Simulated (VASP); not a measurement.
# MoS2 in VASP: settings compared

Aim: see how the results for MoS2 move with the level of theory and the settings. Levels: r2SCAN, PBE0. Tasks: single point.

Everything below comes from runs of VASP 6.6.1. Logs are shortened: lines on timing, memory, paths and dates and some standing lists are left out, and cuts for length are marked.

### 1 The cell of the first run

The cell holds a slab with vacuum, 3 atoms: a = 3.184 Å, b = 3.184 Å, c = 17.335 Å, α = 90.00°, β = 90.00°, γ = 120.00°.

### 2 Single point, r2SCAN

Input file POSCAR:

```
MoS2
1.0
    3.1841260822      0.0000000000      0.0000000000
   -1.5920630411      2.7575340760      0.0000000000
    0.0000000000      0.0000000000     17.3345999500
Mo S
1 2
Direct
    0.0028990000     -0.0138400000     -0.0004740000
    0.3313860000      0.6610750000      0.9105550000
    0.3217360000      0.6551810000      0.0895260000
```

Input file INCAR.step1:

```
PREC = Accurate ; ENCUT = 520
ISMEAR = -1 ; SIGMA = 0.1
LREAL = F ; LASPH = T
NELM = 100 ; NBANDS = 20
GGA = PE ; ALGO = Normal
EDIFF = 1E-4 ; LWAVE = T
LCHARG = F
```

Input file INCAR.step2:

```
PREC = Accurate ; ENCUT = 520
EDIFF = 1E-6 ; ISMEAR = -1
SIGMA = 0.1 ; LREAL = F
LASPH = T ; NELM = 100
ALGO = Normal ; ISIF = 2
LWAVE = F ; LCHARG = F
METAGGA = R2SCAN ; LMIXTAU = T
NBANDS = 20 ; ISTART = 1
```

Input file KPOINTS:

```
Automatic mesh
0
Gamma
  7 7 2
```

Potentials or basis: VASP PAW PBE potentials, release 64 (Mo_sv, S).

Run with:

```console
$ cat potpaw_PBE.64/Mo_sv/POTCAR potpaw_PBE.64/S/POTCAR > POTCAR
$ cp INCAR.step1 INCAR
$ mpirun -np 1 vasp_std > vasp.out
$ cp INCAR.step2 INCAR
$ mpirun -np 1 vasp_std > vasp.out
```

OUTCAR:

```text
PREC = Accurate
   ENCUT = 520
   EDIFF = 1E-6
   ISMEAR = -1
   LREAL = F
   LASPH = T
   NELM = 100
   ISIF = 2
   METAGGA = R2SCAN
   ISTART = 1

 ion  position               nearest neighbor table
   1  0.003  0.986  1.000-   2 2.37   3 2.38   2 2.41   3 2.42   2 2.42   3 2.44
   2  0.331  0.661  0.911-   1 2.37   1 2.41   1 2.42
   3  0.322  0.655  0.090-   1 2.38   1 2.42   1 2.44

  LATTYP: Found a hexagonal cell.
 ALAT       =     3.1841260822
 C/A-ratio  =     5.4440683260

  Lattice vectors:

 A1 = (   3.1841260822,   0.0000000000,   0.0000000000)
 A2 = (  -1.5920630411,   2.7575340760,   0.0000000000)
 A3 = (   0.0000000000,   0.0000000000,  17.3345999500)

Analysis of symmetry for initial positions (statically):
=====================================================================
 Subroutine PRICEL returns:
 Original cell was already a primitive cell.

 Routine SETGRP: Setting up the symmetry group for a
 hexagonal supercell.

 Subroutine GETGRP returns: Found  1 space group operations
 (whereof  1 operations were pure point group operations)
 out of a pool of 24 trial point group operations.

The static configuration has the point symmetry C_1 .

Analysis of symmetry for dynamics (positions and initial velocities):
=====================================================================
 Subroutine PRICEL returns:
 Original cell was already a primitive cell.

 Routine SETGRP: Setting up the symmetry group for a
 hexagonal supercell.

 Subroutine GETGRP returns: Found  1 space group operations
 (whereof  1 operations were pure point group operations)
 out of a pool of 24 trial point group operations.

The dynamic configuration has the point symmetry C_1 .

 Subroutine INISYM returns: Found  1 space group operations
 (whereof  1 operations are pure point group operations),
 and found     1 'primitive' translations

----------------------------------------------------------------------------------------

                                     Primitive cell

  volume of cell :     152.2036

  direct lattice vectors                    reciprocal lattice vectors
     3.184126082  0.000000000  0.000000000     0.314057915  0.181321422  0.000000000
    -1.592063041  2.757534076  0.000000000     0.000000000  0.362642844  0.000000000
     0.000000000  0.000000000 17.334599950     0.000000000  0.000000000  0.057688092

  length of vectors
     3.184126082  3.184126082 17.334599950     0.362642844  0.362642844  0.057688092

  position of ions in fractional coordinates (direct lattice)
     0.002899000  0.986160000  0.999526000
     0.331386000  0.661075000  0.910555000
     0.321736000  0.655181000  0.089526000

  ion indices of the primitive-cell ions
   primitive index   ion index
                 1           1
                 2           2
                 3           3

----------------------------------------------------------------------------------------

 KPOINTS: Automatic mesh

Automatic generation of k-mesh.
 Grid dimensions read from file:
 generate k-points for:    7    7    2

 Generating k-lattice:

  Cartesian coordinates                     Fractional coordinates (reciprocal lattice)
     0.044865416  0.025903060  0.000000000     0.142857143  0.000000000  0.000000000
     0.000000000  0.051806121  0.000000000     0.000000000  0.142857143  0.000000000
     0.000000000  0.000000000  0.028844046     0.000000000  0.000000000  0.500000000

  Length of vectors
     0.051806121  0.051806121  0.028844046

  Shift w.r.t. Gamma in fractional coordinates (k-lattice)
     0.000000000  0.000000000  0.000000000

 Subroutine IBZKPT returns following result:
 ===========================================

 Found     50 irreducible k-points:

 Following reciprocal coordinates:
            Coordinates               Weight
  0.000000  0.000000  0.000000      1.000000
  0.142857  0.000000  0.000000      2.000000
  0.000000  0.142857  0.000000      2.000000
 -0.142857  0.142857  0.000000      2.000000
  0.285714  0.000000  0.000000      2.000000
  0.000000  0.285714  0.000000      2.000000
[... 16 lines left out ...]
  0.285714  0.285714  0.000000      2.000000
 -0.285714 -0.428571  0.000000      2.000000
 [... further k-points ...]
   k-points           NKPTS =     50   k-points in BZ     NKDIM =     50   number of bands    NBANDS=     20
   number of dos      NEDOS =    301   number of ions     NIONS =      3
   total plane-waves  NPLWV =  80640
   dimension x,y,z NGX =    24 NGY =   24 NGZ =  140
   dimension x,y,z NGXF=    48 NGYF=   48 NGZF=  280
   ions per type =               1   2
   NGX,Y,Z   is equivalent  to a cutoff of  12.53, 12.53, 13.43 a.u.
   NGXF,Y,Z  is equivalent  to a cutoff of  25.06, 25.06, 26.85 a.u.
 SYSTEM =  unknown system
   PREC   = accura    normal or accurate (medium, high low for compatibility)
   ISTART =      1    job   : 0-new  1-cont  2-samecut
   ICHARG =      0    charge: 1-file 2-atom 10-const
   ISPIN  =      1    spin polarized calculation?
   LNONCOLLINEAR =      F non collinear calculations
   LSORBIT =      F    spin-orbit coupling
   LASPH  =      T    aspherical Exc in radial PAW
   ENCUT  =  520.0 eV  38.22 Ry    6.18 a.u.   5.92  5.92 32.23*2*pi/ulx,y,z
   NELM   =    100;   NELMIN=  2; NELMDL=  0     # of ELM steps
   EDIFF  = 0.1E-05   stopping-criterion for ELM
   LREAL  =      F    real-space projection
   EDIFFG = 0.1E-04   stopping-criterion for IOM
   NSW    =      0    number of steps for IOM
   IBRION =     -1    ionic relax: 0-MD 1-quasi-New 2-CG
   NFREE  =      0    steps in history (QN), initial steepest desc. (CG)
   ISIF   =      2    stress and relaxation
   ISYM   =      2    0-nonsym 1-usesym 2-fastsym
   POTIM  = 0.5000    time-step for ionic-motion
   TEBEG  =    0.0;   TEEND  =   0.0 temperature during run
   PSTRESS=    0.0 pullay stress
   NELECT =      26.0000    total number of electrons
   NUPDOWN=      -1.0000    fix difference up-down
   EMIN   =  10.00;   EMAX   =-10.00  energy-range for DOS
   EFERMI =   0.00;   METHOD = LEGACY
   ISMEAR =    -1;   SIGMA  =   0.10  broadening in eV -4-tet -1-fermi 0-gaus
   EFERMI_NEDOS =   21; number of points for ismear=-14 and -15
   IALGO  =     38    algorithm
   IMIX   =      4    mixing-type and parameters
     AMIX     =   0.40;   BMIX     =  1.00
     AMIX_MAG =   1.60;   BMIX_MAG =  1.00
  volume/ion in A,a.u.               =      50.73       342.37
  Fermi-wavevector in a.u.,A,eV,Ry     =   0.908359  1.716550 11.226391  0.825116
  Thomas-Fermi vector in A             =   2.032276
   LORBIT       =      0    0 simple, 1 ext, 2 COOP (PROOUT), +10 PAW based schemes
   METAGGA = R2SCAN    functional components
   LHFCALC =     F    Hartree Fock is set to
   AEXX    =    0.0000 exact exchange contribution
   IVDW    =     0    specifies the selected vdW correction
   LEPSILON=     F    determine dielectric tensor
   LRPA    =     F    only Hartree local field effects (RPA)
 non-spin polarized calculation
  energy-cutoff  :      520.00
  volume of cell :      152.20
 maximum number of plane-waves:      4122
   NGX = 11   NGY = 11   NGZ = 65

 number of electron      26.0000001 magnetization

 Free energy of the ion-electron system (eV)
  ---------------------------------------------------
  ext. energy  EPLUGINS =         0.00000000
  ---------------------------------------------------
  free energy    TOTEN  =       -44.98050446 eV

  energy without entropy =      -44.98048170  energy(sigma->0) =      -44.98049308

 E-fermi :  -0.6576     XC(G=0):  -4.4402

 val. band max:       -1.5629321402   @ k =   0.0000   0.0000   0.0000
 cond. band min:       0.3805608285   @ k =  -0.2857  -0.4286   0.5000
 fundamental gap:      1.9434929687
 Fermi energy:        -0.6575544078

 k-point     1 :       0.0000    0.0000    0.0000
  band No.  band energies     occupation
      1     -64.4309      2.00000
      2     -37.8441      2.00000
      3     -37.6410      2.00000
      4     -37.6307      2.00000
      5     -16.4085      2.00000
      6     -15.0014      2.00000
[... 12 lines left out ...]
     19       4.7570      0.00000
     20       5.1189      0.00000

 k-point     2 :       0.1429    0.0000    0.0000
  band No.  band energies     occupation
      1     -64.4231      2.00000
      2     -37.8288      2.00000
      3     -37.7093      2.00000
      4     -37.6561      2.00000
      5     -16.1054      2.00000
      6     -14.8787      2.00000
[... 12 lines left out ...]
     19       5.1478      0.00000
     20       5.9416      0.00000

 k-point     3 :       0.0000    0.1429    0.0000
  band No.  band energies     occupation
      1     -64.4231      2.00000
      2     -37.8287      2.00000
      3     -37.7112      2.00000
      4     -37.6545      2.00000
      5     -16.1041      2.00000
      6     -14.8807      2.00000
[... 12 lines left out ...]
     19       5.1485      0.00000
     20       5.9412      0.00000

 k-point     4 :      -0.1429    0.1429    0.0000
  band No.  band energies     occupation
      1     -64.4230      2.00000
      2     -37.8283      2.00000
      3     -37.7184      2.00000
      4     -37.6482      2.00000
      5     -16.0987      2.00000
      6     -14.8897      2.00000
[... 12 lines left out ...]
     19       5.1517      0.00000
     20       5.9367      0.00000

 k-point     5 :       0.2857    0.0000    0.0000
  band No.  band energies     occupation
      1     -64.4057      2.00000
      2     -37.8775      2.00000
      3     -37.7942      2.00000
      4     -37.6952      2.00000
      5     -15.3472      2.00000
      6     -14.5734      2.00000
[... 12 lines left out ...]
     19       6.2000      0.00000
     20       6.8677      0.00000

 k-point     6 :       0.0000    0.2857    0.0000
  band No.  band energies     occupation
      1     -64.4056      2.00000
      2     -37.8798      2.00000
      3     -37.7939      2.00000
      4     -37.6936      2.00000
      5     -15.3420      2.00000
      6     -14.5814      2.00000
[... 12 lines left out ...]
     19       6.2027      0.00000
     20       6.8672      0.00000

 k-point     7 :      -0.2857    0.2857    0.0000
  band No.  band energies     occupation
      1     -64.4055      2.00000
      2     -37.8893      2.00000
      3     -37.7928      2.00000
      4     -37.6873      2.00000
      5     -15.3207      2.00000
      6     -14.6157      2.00000
[... 12 lines left out ...]
     19       6.2090      0.00000
     20       6.8649      0.00000
[... 277 lines left out ...]
 k-point    20 :       0.4286    0.1429    0.0000
  band No.  band energies     occupation
      1     -64.3877      2.00000
      2     -38.0047      2.00000
      3     -37.7782      2.00000
      4     -37.7583      2.00000
      5     -14.3990      2.00000
      6     -14.1937      2.00000
[... 12 lines left out ...]
     19       8.0727      0.00000
     20       8.1243      0.00000

 k-point    21 :      -0.1429   -0.4286    0.0000
  band No.  band energies     occupation
      1     -64.3877      2.00000
      2     -38.0073      2.00000
      3     -37.7766      2.00000
      4     -37.7579      2.00000
      5     -14.3902      2.00000
      6     -14.2065      2.00000
[... 12 lines left out ...]
     19       8.0610      0.00000
     20       8.1036      0.00000

 k-point    22 :       0.4286    0.4286    0.0000
  band No.  band energies     occupation
      1     -64.3875      2.00000
      2     -38.0183      2.00000
      3     -37.7695      2.00000
      4     -37.7565      2.00000
      5     -14.3569      2.00000
      6     -14.2581      2.00000
[... 12 lines left out ...]
     19       8.0152      0.00000
     20       8.0612      0.00000

 k-point    23 :       0.2857    0.2857    0.0000
  band No.  band energies     occupation
      1     -64.3859      2.00000
      2     -37.9518      2.00000
      3     -37.8538      2.00000
      4     -37.7546      2.00000
      5     -14.3057      2.00000
      6     -14.1435      2.00000
[... 12 lines left out ...]
     19       6.9349      0.00000
     20       8.2710      0.00000

 k-point    24 :      -0.2857   -0.4286    0.0000
  band No.  band energies     occupation
      1     -64.3858      2.00000
      2     -37.9650      2.00000
      3     -37.8426      2.00000
      4     -37.7538      2.00000
      5     -14.2885      2.00000
      6     -14.1742      2.00000
[... 12 lines left out ...]
     19       6.9695      0.00000
     20       8.3248      0.00000

 [... further k-points ...]
[... 5 lines left out ...]
  --------------------------------------------------------------------------------------
  -------------------------------------------------------------------------------------
  Total        0.1473799     -0.0251195      0.1269987     -0.2239630      0.2211957      0.2897047
  in kB        1.5514000     -0.2644216      1.3368569     -2.3575556      2.3284248      3.0495879
  external PRESSURE =       0.8746117 kB  Pullay stress =       0.0000000 kB

 VOLUME and BASIS-vectors are now :
 -----------------------------------------------------------------------------
  energy-cutoff  :      520.00
  volume of cell :      152.20
      direct lattice vectors                 reciprocal lattice vectors
     3.184126082  0.000000000  0.000000000     0.314057915  0.181321422  0.000000000
    -1.592063041  2.757534076  0.000000000     0.000000000  0.362642844  0.000000000
     0.000000000  0.000000000 17.334599950     0.000000000  0.000000000  0.057688092

 POSITION                                       TOTAL-FORCE (eV/Angst)
 -----------------------------------------------------------------------------------
     -1.56080      2.71937     17.32638        -0.811397      0.311719      0.267507
      0.00270      1.82294     15.78411         0.314500     -0.228060     -0.180974
     -0.01864      1.80668      1.55190         0.496897     -0.083659     -0.086533
 -----------------------------------------------------------------------------------
    total drift:                               -0.000028      0.000408     -0.000028

  FREE ENERGIE OF THE ION-ELECTRON SYSTEM (eV)
  ---------------------------------------------------
  free  energy   TOTEN  =       -44.9805044571 eV

  energy  without entropy=      -44.9804816996  energy(sigma->0) =      -44.98049308
```

Run time: 8 min. Hardware: 1 thread of Intel Xeon Platinum 8259CL at 2.50GHz (Skylake/Cascade Lake), shared host; peak memory 0.37 GiB.

Results:

```yaml
Free_energy: -44.9805 eV
Largest_force: 0.909 eV/Å
Band_gap_on_the_k_mesh: 1.94 eV (least direct gap 2.26 eV)
```

Forces in eV/Å, atoms in the order of the input:
```
Mo  -0.811  0.312  0.268
S    0.315 -0.228 -0.181
S    0.497 -0.084 -0.087
```

Levels at points of the mesh, in eV from the valence-band top:
| k point | band 10 | band 11 | band 12 | band 13 | band 14 | band 15 | band 16 | band 17 |
| --- | --- | --- | --- | --- | --- | --- | --- | --- |
| (0.00, 0.00, 0.00) | -1.98 | -1.84 | -1.52 | 0.00 | 2.65 | 3.04 | 3.11 | 3.24 |
| (0.00, 0.00, 0.50) | -1.98 | -1.84 | -1.52 | 0.00 | 2.65 | 3.04 | 3.11 | 3.24 |

Caveat: there is no dipole correction, which matters where the two faces differ; the PAW data sets were made with another functional, which shifts forces and pressure a little.

### 3 Single point, r2SCAN

POSCAR is that of step 2.

Edit INCAR.step1 of step 2 so:

```diff
@@ -3,3 +3,3 @@
 LREAL = F ; LASPH = T
-NELM = 100 ; NBANDS = 20
+NELM = 80 ; NBANDS = 20
 GGA = PE ; ALGO = Normal
```

Edit INCAR.step2 of step 2 so:

```diff
@@ -3,3 +3,3 @@
 SIGMA = 0.1 ; LREAL = F
-LASPH = T ; NELM = 100
+LASPH = T ; NELM = 80
 ALGO = Normal ; ISIF = 2
```

Input file KPOINTS:

```
regular mesh
0
Gamma
  9 9 2
```

Potentials or basis: VASP PAW PBE potentials, release 64 (Mo_sv, S).

Run with:

```console
$ cat potpaw_PBE.64/Mo_sv/POTCAR potpaw_PBE.64/S/POTCAR > POTCAR
$ cp INCAR.step1 INCAR
$ mpirun -np 1 vasp_std > vasp.out
$ cp INCAR.step2 INCAR
$ mpirun -np 1 vasp_std > vasp.out
```

Wall time 15 min (1 thread of Intel Xeon Platinum 8259CL at 2.50GHz (Skylake/Cascade Lake), shared host); peak memory 0.44 GiB.

Results (log left out):

```yaml
Free_energy: -44.9801 eV
Largest_force: 0.909 eV/Å
Band_gap_on_the_k_mesh: 1.68 eV (least direct gap 1.77 eV)
```

Forces in eV/Å, atoms in the order of the input:
```
Mo  -0.811  0.312  0.267
S    0.315 -0.228 -0.182
S    0.497 -0.084 -0.086
```

Levels at points of the mesh, in eV from the valence-band top:
```
           k point  band 9  band 10  band 11  band 12  band 13  band 14  band 15  band 16  band 17  band 18
(0.00, 0.00, 0.00)   -2.83    -1.98    -1.84    -1.52     0.00     2.65     3.04     3.11     3.24     5.92
(0.00, 0.00, 0.50)   -2.83    -1.98    -1.84    -1.52     0.00     2.65     3.04     3.11     3.24     6.01
```

Caveat: there is no dipole correction, which matters where the two faces differ; the PAW data sets were made with another functional, which shifts forces and pressure a little.

(Part 1 of 2 ends here.)
